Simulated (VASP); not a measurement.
**Ta: relaxation of cell and atoms with PBE+D4**

Crystal: Ta.

```
Ta
1.0
    -1.65128    1.65128    1.65128
     1.65128   -1.65128    1.65128
     1.65128    1.65128   -1.65128
Ta
1
Direct
  0.00000 0.00000 0.00000
```

| Quantity | Value |
| --- | --- |
| Program | VASP 6.6.1 |
| Task | relaxation of cell and atoms |
| Functional | PBE |
| Dispersion | D4 |
| Potentials or basis | VASP PAW PBE potentials, release 64 (Ta_pv) |
| Cutoff | 500 eV |
| k mesh | 13 × 13 × 13 |
| Occupations | fermi-dirac, width 0.15 eV |
| Spin | no spin polarisation |
| Dipole correction | no |
| Further INCAR settings | ALGO = Normal; EDIFF = 1e-07; IBRION = 2; EDIFFG = -0.01; NSW = 100; ISIF = 3 |

| Property | Result |
| --- | --- |
| Relaxed volume | 18.09 Å³/atom |
| Relaxed cell | a = 2.864 Å, b = 2.864 Å, c = 2.864 Å, α = 109.47°, β = 109.47°, γ = 109.47° |
| Space group after relaxing (to 0.1 Å) | Im-3m (No. 229) |
| Energy gained by relaxing | 0.2 meV/atom |
| Ionic steps | 3 |
| Pressure after relaxing | 0.0 GPa |
| Band gap on the k mesh | zero (an odd number of electrons rules out a gap without spin polarisation) |
| Dispersion energy per atom | -0.318 eV |

Step by step:
| step | energy change (eV) | largest force (eV/Å) | pressure (GPa) | volume (Å³) |
| --- | --- | --- | --- | --- |
| 1 | 0.0000 | 0.0000 | 0.89 | 18.01 |
| 2 | 0.0009 | 0.0000 | -1.99 | 18.27 |
| 3 | -0.0002 | 0.0000 | 0.00 | 18.09 |

Final structure:
```yaml
crystal:
  lattice:
    - [-1.65370, 1.65370, 1.65370]
    - [1.65370, -1.65370, 1.65370]
    - [1.65370, 1.65370, -1.65370]
  atoms:
    - { symbol: Ta, position: [0.00000, 0.00000, 0.00000] }
```

Levels at points of the mesh, in eV from the Fermi level:
| k point | band 2 | band 3 | band 4 | band 5 | band 6 | band 7 | band 8 | band 9 |
| --- | --- | --- | --- | --- | --- | --- | --- | --- |
| (0.00, 0.00, 0.00) | -33.11 | -33.11 | -7.93 | 0.71 | 0.71 | 0.71 | 3.97 | 3.97 |

It took 17 s on 1 thread of Intel Xeon 8481C, with other jobs on the host, peak memory 0.15 GiB.

Caveat: spin-orbit coupling is left out, which moves the levels of the heavy elements. Zero-point motion and thermal expansion aren't in these numbers.
